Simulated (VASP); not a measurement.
# TiB2 (P6/mmm) in VASP: a series of runs, part 2 of 2

VASP 6.6.1.

### 5 Relaxation of shape and atoms at fixed volume, PBE

This run uses another cell than the first one, of 8.53 Å³/atom.

Contents of INCAR:

```
SYSTEM = TiB2
ALGO = Normal ; EDIFF = 1E-7
EDIFFG = -0.01 ; ENCUT = 500
GGA = PE ; GGA_COMPAT = .FALSE.
IBRION = 2 ; ISIF = 4
ISMEAR = -1 ; LASPH = .TRUE.
LCHARG = .FALSE. ; LREAL = .FALSE.
LWAVE = .FALSE. ; NELM = 120
NELMIN = 4 ; NSW = 50
PREC = Accurate ; SIGMA = 0.05
```

Contents of KPOINTS:

```
k-points
0
G
  14 14 11
  0 0 0
```

Contents of POSCAR:

```
TiB2
1.0
    3.0259273119      0.0000000000      0.0000000000
   -1.5129636559      2.6205299221      0.0000000000
    0.0000000000      0.0000000000      3.2287677100
Ti B
1 2
Direct
    0.0000000000      0.0000000000      0.0000000000
    0.3333333333      0.6666666667      0.5000000000
    0.6666666667      0.3333333333      0.5000000000
```

Potentials or basis: VASP PAW PBE potentials, release 64 (Ti_sv, B).

On the command line:

```console
$ cat potpaw_PBE.64/Ti_sv/POTCAR potpaw_PBE.64/B/POTCAR > POTCAR
$ mpirun -np 1 vasp_std > vasp.out
```

OUTCAR:

```text
SYSTEM = TiB2
   EDIFF = 1E-7
   EDIFFG = -0.01
   ENCUT = 500
   GGA = PE
   IBRION = 2
   ISIF = 4
   ISMEAR = -1
   LASPH = .TRUE.
   LREAL = .FALSE.
   NELM = 120
   NELMIN = 4
   NSW = 50
   PREC = Accurate

 ion  position               nearest neighbor table
   1  0.000  0.000  0.000-   2 2.38   3 2.38   2 2.38   3 2.38   2 2.38   2 2.38   3 2.38   3 2.38
                             3 2.38   3 2.38   2 2.38   2 2.38
   2  0.333  0.667  0.500-   3 1.75   3 1.75   3 1.75   1 2.38   1 2.38   1 2.38   1 2.38   1 2.38
                             1 2.38
   3  0.667  0.333  0.500-   2 1.75   2 1.75   2 1.75   1 2.38   1 2.38   1 2.38   1 2.38   1 2.38
                             1 2.38

  LATTYP: Found a hexagonal cell.
 ALAT       =     3.0259273119
 C/A-ratio  =     1.0670341278

  Lattice vectors:

 A1 = (   3.0259273119,   0.0000000000,   0.0000000000)
 A2 = (  -1.5129636559,   2.6205299221,   0.0000000000)
 A3 = (   0.0000000000,   0.0000000000,   3.2287677100)

Analysis of symmetry for initial positions (statically):
=====================================================================
 Subroutine PRICEL returns:
 Original cell was already a primitive cell.

 Routine SETGRP: Setting up the symmetry group for a
 hexagonal supercell.

 Subroutine GETGRP returns: Found 24 space group operations
 (whereof 24 operations were pure point group operations)
 out of a pool of 24 trial point group operations.

The static configuration has the point symmetry D_6h.

Analysis of symmetry for dynamics (positions and initial velocities):
=====================================================================
 Subroutine PRICEL returns:
 Original cell was already a primitive cell.

 Routine SETGRP: Setting up the symmetry group for a
 hexagonal supercell.

 Subroutine GETGRP returns: Found 24 space group operations
 (whereof 24 operations were pure point group operations)
 out of a pool of 24 trial point group operations.

The dynamic configuration has the point symmetry D_6h.

 Subroutine INISYM returns: Found 24 space group operations
 (whereof 24 operations are pure point group operations),
 and found     1 'primitive' translations

----------------------------------------------------------------------------------------

                                     Primitive cell

  volume of cell :      25.6026

  direct lattice vectors                    reciprocal lattice vectors
     3.025927312  0.000000000  0.000000000     0.330477205  0.190801103  0.000000000
    -1.512963656  2.620529922  0.000000000     0.000000000  0.381602206  0.000000000
     0.000000000  0.000000000  3.228767710     0.000000000  0.000000000  0.309715684

  length of vectors
     3.025927312  3.025927312  3.228767710     0.381602206  0.381602206  0.309715684

  position of ions in fractional coordinates (direct lattice)
     0.000000000  0.000000000  0.000000000
[... 125 lines left out ...]
  ext. energy  EPLUGINS =         0.00000000
  ---------------------------------------------------
  free energy    TOTEN  =       -24.43006605 eV

  energy without entropy =      -24.42707067  energy(sigma->0) =      -24.42856836

------------------------ aborting loop because EDIFF is reached ----------------------------------------

  FORCE on cell =-STRESS in cart. coord.  units (eV):
  Direction    XX          YY          ZZ          XY          YZ          ZX
  --------------------------------------------------------------------------------------
  -------------------------------------------------------------------------------------
  Total        0.2461117      0.2461117     -0.0199929      0.0000000     -0.0000000      0.0000000
  in kB       15.4013353     15.4013353     -1.2511308      0.0000000     -0.0000000      0.0000000
  external PRESSURE =       9.8505133 kB  Pullay stress =       0.0000000 kB

 VOLUME and BASIS-vectors are now :
 -----------------------------------------------------------------------------
  energy-cutoff  :      500.00
  volume of cell :       25.60
      direct lattice vectors                 reciprocal lattice vectors
     3.025927312  0.000000000  0.000000000     0.330477205  0.190801103  0.000000000
    -1.512963656  2.620529922  0.000000000     0.000000000  0.381602206  0.000000000
     0.000000000  0.000000000  3.228767710     0.000000000  0.000000000  0.309715684

 POSITION                                       TOTAL-FORCE (eV/Angst)
 -----------------------------------------------------------------------------------
      0.00000      0.00000      0.00000        -0.000000      0.000000     -0.000000
     -0.00000      1.74702      1.61438         0.000000      0.000000     -0.000000
      1.51296      0.87351      1.61438        -0.000000      0.000000      0.000000
 -----------------------------------------------------------------------------------
    total drift:                               -0.000000      0.000000      0.000000

  FREE ENERGIE OF THE ION-ELECTRON SYSTEM (eV)
  ---------------------------------------------------
  free  energy   TOTEN  =       -24.4300660509 eV

  energy  without entropy=      -24.4270706715  energy(sigma->0) =      -24.42856836

--------------------------------------- Ionic step        2  -------------------------------------------

 number of electron      18.0000001 magnetization

 Free energy of the ion-electron system (eV)
  ---------------------------------------------------
  ext. energy  EPLUGINS =         0.00000000
  ---------------------------------------------------
  free energy    TOTEN  =       -24.43042357 eV

  energy without entropy =      -24.42744006  energy(sigma->0) =      -24.42893182

 E-fermi :  10.0531     XC(G=0): -12.7793

 val. band max:       10.0017813930   @ k =   0.0714   0.0714   0.2727
 cond. band min:      10.0698624039   @ k =   0.0714   0.0000   0.3636
 fundamental gap:      0.0680810109
 Fermi energy:        10.0531176964

 k-point     1 :       0.0000    0.0000    0.0000
  band No.  band energies     occupation
      1     -46.9251      2.00000
      2     -23.2758      2.00000
      3     -22.9634      2.00000
      4     -22.9634      2.00000
      5      -3.4935      2.00000
      6       7.3963      2.00000
      7       7.3963      2.00000
      8       7.7277      2.00000
      9       7.9121      2.00000
     10      11.9198      0.00000
     11      11.9198      0.00000
     12      13.7019      0.00000
     13      13.7019      0.00000
[... 354 lines left out ...]
  band No.  band energies     occupation
      1     -46.8644      2.00000
      2     -23.2733      2.00000
      3     -23.2114      2.00000
      4     -23.1988      2.00000
      5       1.4446      2.00000
      6       1.6835      2.00000
      7       2.9789      2.00000
      8       7.8262      2.00000
      9       8.5727      2.00000
     10      11.0008      0.00000
     11      11.5894      0.00000
     12      12.1950      0.00000
     13      16.7024      0.00000

 [... further k-points ...]

------------------------ aborting loop because EDIFF is reached ----------------------------------------

  FORCE on cell =-STRESS in cart. coord.  units (eV):
  Direction    XX          YY          ZZ          XY          YZ          ZX
  --------------------------------------------------------------------------------------
  -------------------------------------------------------------------------------------
  Total        0.1258997      0.1258997      0.1402156      0.0000000      0.0000000      0.0000000
  in kB        7.8786356      7.8786356      8.7745009      0.0000000      0.0000000      0.0000000
  external PRESSURE =       8.1772574 kB  Pullay stress =       0.0000000 kB

 VOLUME and BASIS-vectors are now :
 -----------------------------------------------------------------------------
  energy-cutoff  :      500.00
  volume of cell :       25.60
      direct lattice vectors                 reciprocal lattice vectors
     3.030249663  0.000000000  0.000000000     0.330005812  0.190528944  0.000000000
    -1.515124832  2.624273188 -0.000000000    -0.000000000  0.381057889  0.000000000
    -0.000000000 -0.000000000  3.219563244    -0.000000000  0.000000000  0.310601136

 POSITION                                       TOTAL-FORCE (eV/Angst)
 -----------------------------------------------------------------------------------
      3.03025      0.00000      3.21956         0.000000      0.000000      0.000000
     -0.00000      1.74952      1.60978        -0.000000     -0.000000     -0.000000
      1.51512      0.87476      1.60978         0.000000     -0.000000      0.000000
 -----------------------------------------------------------------------------------
    total drift:                                0.000000      0.000000     -0.000000

  FREE ENERGIE OF THE ION-ELECTRON SYSTEM (eV)
  ---------------------------------------------------
  free  energy   TOTEN  =       -24.4304235732 eV

  energy  without entropy=      -24.4274400581  energy(sigma->0) =      -24.42893182

 reached required accuracy - stopping structural energy minimisation
```

OSZICAR:

```text
N       E                     dE             d eps       ncg     rms          rms(c)
DAV:   1     0.123291051409E+03    0.12329E+03   -0.91917E+03  3744   0.154E+03
DAV:   2    -0.200379723577E+02   -0.14333E+03   -0.13915E+03  3814   0.385E+02
DAV:   3    -0.292678167999E+02   -0.92298E+01   -0.90554E+01  5447   0.931E+01
[... 14 lines left out ...]
DAV:   2    -0.244306961695E+02    0.52965E-03   -0.26455E-03  3809   0.540E-01    0.126E-01
DAV:   3    -0.244304483918E+02    0.24778E-03   -0.30163E-04  4342   0.234E-01    0.376E-02
DAV:   4    -0.244304243576E+02    0.24034E-04   -0.55374E-05  4523   0.926E-02    0.566E-03
DAV:   5    -0.244304236180E+02    0.73964E-06   -0.44878E-06  3967   0.264E-02    0.254E-03
DAV:   6    -0.244304235732E+02    0.44780E-07   -0.18680E-07  3175   0.561E-03
   2 F= -.24430424E+02 E0= -.24428932E+02  d E =-.357522E-03
```

Wall time 57 s (1 thread of Intel Xeon 8481C, shared host); peak memory 0.17 GiB.

What came out:

| Quantity | Value |
| --- | --- |
| Free energy | -24.4304 eV |
| Energy gained by relaxing | 0.1 meV/atom |
| Ionic steps | 2 |
| Pressure after relaxing | 0.8 GPa |
| Band gap on the k mesh | zero (bands 9 and 10 overlap by 0.64 eV) |

Step by step:
| step | energy change (eV) | largest force (eV/Å) | pressure (GPa) | volume (Å³) |
| --- | --- | --- | --- | --- |
| 1 | 0.0000 | 0.0000 | 0.99 | 25.60 |
| 2 | -0.0004 | 0.0000 | 0.82 | 25.60 |

Final structure:
```cif
data_structure
_symmetry_space_group_name_H-M 'P 1'
_symmetry_Int_Tables_number 1
_cell_length_a 3.0302
_cell_length_b 3.0302
_cell_length_c 3.2196
_cell_angle_alpha 90.000
_cell_angle_beta 90.000
_cell_angle_gamma 120.000
_cell_volume 25.60
loop_
_atom_site_label
_atom_site_type_symbol
_atom_site_fract_x
_atom_site_fract_y
_atom_site_fract_z
_atom_site_occupancy
Ti1 Ti 0.00000 0.00000 0.00000 1
B1 B 0.33333 0.66667 0.50000 1
B2 B 0.66667 0.33333 0.50000 1
```

### 6 Summary

```csv
task,cell,gap on the mesh (eV),pressure (GPa)
relaxation of shape and atoms at fixed volume,"relaxed from a = 2.922, b = 2.922, c = 3.117 Å, angles 90.0, 90.0, 120.0°, 3 atoms",none,33.5
single point,"a = 3.030, b = 3.030, c = 3.220 Å, angles 90.0, 90.0, 120.0°, 3 atoms",none,0.9
relaxation of shape and atoms at fixed volume,"relaxed from a = 3.026, b = 3.026, c = 3.229 Å, angles 90.0, 90.0, 120.0°, 3 atoms",none,0.8
```

Alike in all rows: level PBE; potentials or basis VASP PAW PBE potentials, release 64 (Ti_sv, B); no spin polarisation; k mesh 14 × 14 × 11; cutoff (eV) 500; smearing fermi-dirac 0.05 eV.

Total energies depend on the potentials used, so only differences within one code and one set of settings carry meaning.

The gap in the log of VASP goes by the Fermi energy; the results here count the filled bands.